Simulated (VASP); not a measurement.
A run of VASP 6.6.1:

INCAR

```
ALGO = Normal ; EDIFF = 1E-6
ENCUT = 650 ; GGA = PE
GGA_COMPAT = False ; ISIF = 2
ISMEAR = 0 ; ISYM = -1
LASPH = True ; LCHARG = False
LREAL = Auto ; LWAVE = False
NBANDS = 86 ; NELECT = 130.0
NELM = 120 ; PREC = Accurate
SIGMA = 0.01
```

Contents of KPOINTS:

```
explicit points
1
Reciprocal
  0.25000000   0.25000000   0.25000000 1
```

File POSCAR:

```
LiAl15HN16
1.0
    6.2595139128      0.0000000578      0.0000000000
   -3.1297570064      5.4208980350      0.0000000000
    0.0000000000      0.0000000000     10.0348065929
Al Li N H
15 1 16 1
Direct
    0.3278852461      0.1709487830      0.2427576860
    0.3305675107      0.1682952497      0.7506007914
    0.1637852407      0.3350693997      0.9961476566
    0.3297331464      0.6664402803      0.2547798633
    0.1546838356      0.8157683090      0.5046182091
    0.3300276967      0.6607137961      0.7488475315
    0.1645838975      0.8334003053      1.0003299583
    0.8323907505      0.1690746238      0.2546820513
    0.6836175165      0.3445480126      0.5046914459
    0.8379262837      0.1686288442      0.7489243596
    0.6655134019      0.3343742011      1.0003227209
    0.8305928467      0.6681871725      0.2507664725
    0.6611702914      0.8376185900      0.4998169596
    0.8304185725      0.6685909171      0.7518420891
    0.6634601366      0.8353015466      1.0013589272
    0.1682756696      0.3304595718      0.5032060865
    0.3504644320      0.1486433810      0.4319395423
    0.1639013169      0.3350768490      0.1872089631
    0.3315931307      0.1673345487      0.9423806769
    0.1679970456      0.3305463812      0.7016682659
    0.3354844403      0.6802517781      0.4386056655
    0.1636474799      0.8325560204      0.1887295781
    0.3312163569      0.6714227769      0.9408168021
    0.1647534818      0.8311176749      0.6928088887
    0.8183909240      0.1631936456      0.4385299048
    0.6662377047      0.3351000297      0.1887179463
    0.8273646122      0.1675693306      0.9408520369
    0.6678950857      0.3342284702      0.6928337313
    0.8290051041      0.6700510932      0.4404117050
    0.6655484157      0.8332551402      0.1897895908
    0.8295203446      0.6693624695      0.9409427523
    0.6660720714      0.8325302798      0.6918974063
    0.4454247283      0.0544919778      0.4048553009
```

Potentials or basis: VASP PAW PBE potentials, release 64 (Al, Li_sv, N, H).

Run with:

```sh
$ cat potpaw_PBE.64/Al/POTCAR potpaw_PBE.64/Li_sv/POTCAR potpaw_PBE.64/N/POTCAR potpaw_PBE.64/H/POTCAR > POTCAR
$ mpirun -np 1 vasp_std > vasp.out
```

Hardware: 1 thread of AMD EPYC 7R43 64-Core Processor (Zen 3), with other jobs on the host.

**Question.** Estimate the wall time of this run.

**Answer.** Wall time 110 s on 1 thread of AMD EPYC 7R43 64-Core Processor (Zen 3), with other jobs on the host, peak memory 0.49 GiB. Counts: scf iterations 17, k points 1.
